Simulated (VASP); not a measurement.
Here is a VASP 6.6.1 calculation.

INCAR

```
SYSTEM = Ge4I
ALGO = Normal
EDIFF = 1E-6
EDIFFG = -0.04
ENCUT = 600
GGA = PE
IBRION = 2
ISIF = 3
ISMEAR = 0
LASPH = .TRUE.
LCHARG = .FALSE.
LREAL = .FALSE.
LWAVE = .FALSE.
NELM = 60
NSW = 90
PREC = Accurate
SIGMA = 0.1
```

File KPOINTS:

```
k-points
0
G
  4 4 4
  0 0 0
```

POSCAR

```
Ge4I
1.0
    4.4972631700      0.0000000000      0.0000000000
    0.0000000000      4.4972631700      0.0000000000
    0.0000000000      0.0000000000      6.3600905700
Ge I
4 1
Direct
    0.5000000000      0.0000000000      0.2500000000
    0.0000000000      0.5000000000      0.7500000000
    0.5000000000      0.0000000000      0.7500000000
    0.0000000000      0.5000000000      0.2500000000
    0.0000000000      0.0000000000      0.0000000000
```

Potentials or basis: VASP PAW PBE potentials, release 64 (Ge_d, I).

The run is started by

```console
$ cat potpaw_PBE.64/Ge_d/POTCAR potpaw_PBE.64/I/POTCAR > POTCAR
$ mpirun -np 1 vasp_std > vasp.out
```

(1) Estimate the relaxed volume.

(2) What does it give for the band gap on the k mesh?

Results:

(1) 24.64 Å³/atom.

(2) zero (an odd number of electrons rules out a gap without spin polarisation).

Caveat: the cell differs from its parent crystal (atoms taken out); a cell axis changed by over 15 % at a fixed basis, so the end point is rough; spin-orbit coupling is left out, which moves the levels of the heavy elements; an odd number of electrons without spin polarisation forces a metal; a magnetic or distorted state may lie lower.

The PBE cell relaxation behind this (5 atoms in its input) needed 15 min of wall time on one MPI rank of Intel Xeon 6975P-C (Granite Rapids). The host was shared, so the time is rough.
